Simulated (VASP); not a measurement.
Here is a VASP 6.6.1 calculation.

INCAR

```
SYSTEM = Se
PREC = Accurate
ENCUT = 520
EDIFF = 1E-8
ISMEAR = -1
SIGMA = 0.03
LREAL = .FALSE.
LASPH = .TRUE.
NELM = 80
ALGO = Normal
ISIF = 2
LWAVE = .FALSE.
LCHARG = .FALSE.
GGA = CA
LEFG = .TRUE.
NBANDS = 16
```

KPOINTS

```
Automatic mesh
0
G
  8 8 6
  0 0 0
```

File POSCAR:

```
Se
1.0
    4.2662637173      0.0000000000      0.0000000000
   -2.1331318586      3.6946927584      0.0000000000
    0.0000000000      0.0000000000      4.8484124658
Se
3
Direct
    0.2170000000      0.0000000000      0.1666666667
    0.0000000000      0.2170000000      0.8333333333
    0.7830000000      0.7830000000      0.5000000000
```

Potentials or basis: VASP PAW LDA potentials, release 64 (Se).

Run with:

```bash
$ cat potpaw_LDA.64/Se/POTCAR > POTCAR
$ mpirun -np 1 vasp_std > vasp.out
```

(1) Predict the pressure.

(2) Predict the largest force.

Results:

(1) 6.2 GPa.

(2) 1.795 eV/Å.

Caveat: the stress differs along the axes, from 4 to 10 GPa; without QUAD_EFG the Cq values of the log hold for a quadrupole moment of 1 mb, not for the nuclei; forces of over 1 eV/Å act on the atoms, so gaps and moduli don't describe the material at rest.

Cost: the VASP run behind this (3 atoms in its input) took 26 s on one MPI rank of Intel Xeon 8481C. The host was shared with other jobs.
